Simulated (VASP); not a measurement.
Here is a VASP 6.6.1 calculation.

INCAR

```
PREC = Accurate ; ENCUT = 600
EDIFF = 1E-6 ; ISMEAR = 0
SIGMA = 0.05 ; LREAL = F
LASPH = T ; NELM = 200
ALGO = Normal ; ISIF = 2
LWAVE = F ; LCHARG = T
ISPIN = 2 ; MAGMOM = 0.91 0 0.04 0.04 0 0 0.04 0.04
LORBIT = 11 ; LMAXMIX = 4
LDAU = T ; LDAUTYPE = 2
LDAUL = 2 -1 -1 ; LDAUU = 8 0 0
LDAUJ = 0 0 0 ; LDAUPRINT = 1
GGA = CA ; LELF = T
LVHAR = T ; NBANDS = 48
GGA_COMPAT = F
```

File KPOINTS:

```
regular mesh
0
Gamma
  5 5 4
```

POSCAR

```
CuSnF6
1.0
    5.1050003300      0.0000000000      0.0000000000
    2.4568052200      4.5482191900      0.0000000000
    0.0160058800      2.8470902100      4.6294358800
Cu Sn F
1 1 6
Direct
    0.0000000000      0.0000000000      0.0000000000
    0.5000000000      0.0000000000      0.5000000000
    0.2470000000      0.1230000000      0.7480000000
    0.7530000000      0.8770000000      0.2520000000
    0.6100000000      0.5290000000      0.7370000000
    0.3900000000      0.4710000000      0.2630000000
    0.1330000000      0.1140000000      0.2500000000
    0.8670000000      0.8860000000      0.7500000000
```

Potentials or basis: VASP PAW LDA potentials, release 64 (Cu, Sn_d, F).

Command:

```bash
$ cat potpaw_LDA.64/Cu/POTCAR potpaw_LDA.64/Sn_d/POTCAR potpaw_LDA.64/F/POTCAR > POTCAR
$ mpirun -np 1 vasp_std > vasp.out
```

Predict the net moment.

1.00 μB per cell.

What does it give for the band gap on the k mesh?

3.76 eV (least direct gap 3.80 eV).

Predict the pressure.

-3.3 GPa.

Predict the site moments.

Cu +0.88; Sn +0.01; F +0.03, +0.00 (each value once) μB.

Forces on the atoms (eV/Å):
```
Cu   0.000  0.000  0.000
Sn   0.000  0.000  0.000
F   -0.614  0.275  0.549
F    0.614 -0.275 -0.549
F   -0.016 -0.639  0.455
F    0.016  0.639 -0.455
F   -0.461 -0.395 -0.480
F    0.461  0.395  0.480
```

Caveat: the cell stands under tension; spin-orbit coupling is left out, which moves the levels of the heavy elements; a cell with one magnetic atom can't hold antiferromagnetic order, which such compounds often take. A k mesh can miss the band edges.

Time and hardware: the LDA+U single point behind this (8 atoms in its input) needed 26 min (wall time) on one MPI rank of virtual AMD Turin. The host was shared with other jobs.
